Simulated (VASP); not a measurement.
Set up this calculation in VASP 6.6.1, as the native input.

```
Task                   : single point
Functional             : PBE
Potentials or basis    : VASP PAW PBE potentials, release 64 (Y_sv, W_sv, Se, I)
Cutoff                 : 500 eV
k mesh                 : 3 × 3 × 2
Occupations            : gaussian, width 0.1 eV
Spin                   : no spin polarisation
Dipole correction      : no
Further INCAR settings : ALGO = Normal; EDIFF = 1e-06; NBANDS = 56
```

The structure of YW2Se5I3 lies in POSCAR:

```
YW2Se5I3
1.0
    6.8929715800      0.0000000000      0.0000000000
   -3.4464857900      5.9694885000      0.0000000000
    0.0000000000      0.0000000000      8.3544673500
Y W Se I
1 2 5 3
Direct
    0.0000000000      0.0000000000      0.5000000000
    0.0000000000      0.0000000000      0.2075013300
    0.0000000000      0.0000000000      0.7924986700
    0.3333333300      0.6666666700      0.0000000000
    0.6666666700      0.3333333300      0.0000000000
    0.5000000000      0.0000000000      0.5000000000
    0.0000000000      0.5000000000      0.5000000000
    0.5000000000      0.5000000000      0.5000000000
    0.5000000000      0.0000000000      0.0000000000
    0.0000000000      0.5000000000      0.0000000000
    0.5000000000      0.5000000000      0.0000000000
```

The cell was generated, and may not be a known phase.

The input as run:

INCAR

```
SYSTEM = YW2Se5I3
PREC = Accurate
ENCUT = 500
EDIFF = 1E-6
ISMEAR = 0
SIGMA = 0.1
LREAL = .False.
LASPH = .True.
NELM = 120
ALGO = Normal
ISIF = 2
LWAVE = .False.
LCHARG = .True.
GGA = PE
LELF = .True.
LVHAR = .True.
NBANDS = 56
GGA_COMPAT = .False.
```

KPOINTS

```
Automatic mesh
0
Gamma
  3 3 2
  0 0 0
```

Potentials or basis: VASP PAW PBE potentials, release 64 (Y_sv, W_sv, Se, I).

Command:

```bash
$ cat potpaw_PBE.64/Y_sv/POTCAR potpaw_PBE.64/W_sv/POTCAR potpaw_PBE.64/Se/POTCAR potpaw_PBE.64/I/POTCAR > POTCAR
$ mpirun -np 1 vasp_std > vasp.out
```

Results of the run:

```yaml
Pressure: 37.1 GPa
Largest_force: 3.140 eV/Å
Band_gap_on_the_k_mesh: zero (bands 45 and 46 overlap by 0.22 eV)
```

Caveat: the k points lie up to 0.38 Å⁻¹ apart; spin-orbit coupling is left out, which moves the levels of the heavy elements; forces of over 1 eV/Å act on the atoms, so gaps and moduli don't describe the material at rest.

It took 3.6 min on 1 thread of Intel(R) Xeon(R) Processor (Emerald Rapids) (shared host), peak memory 0.46 GiB.
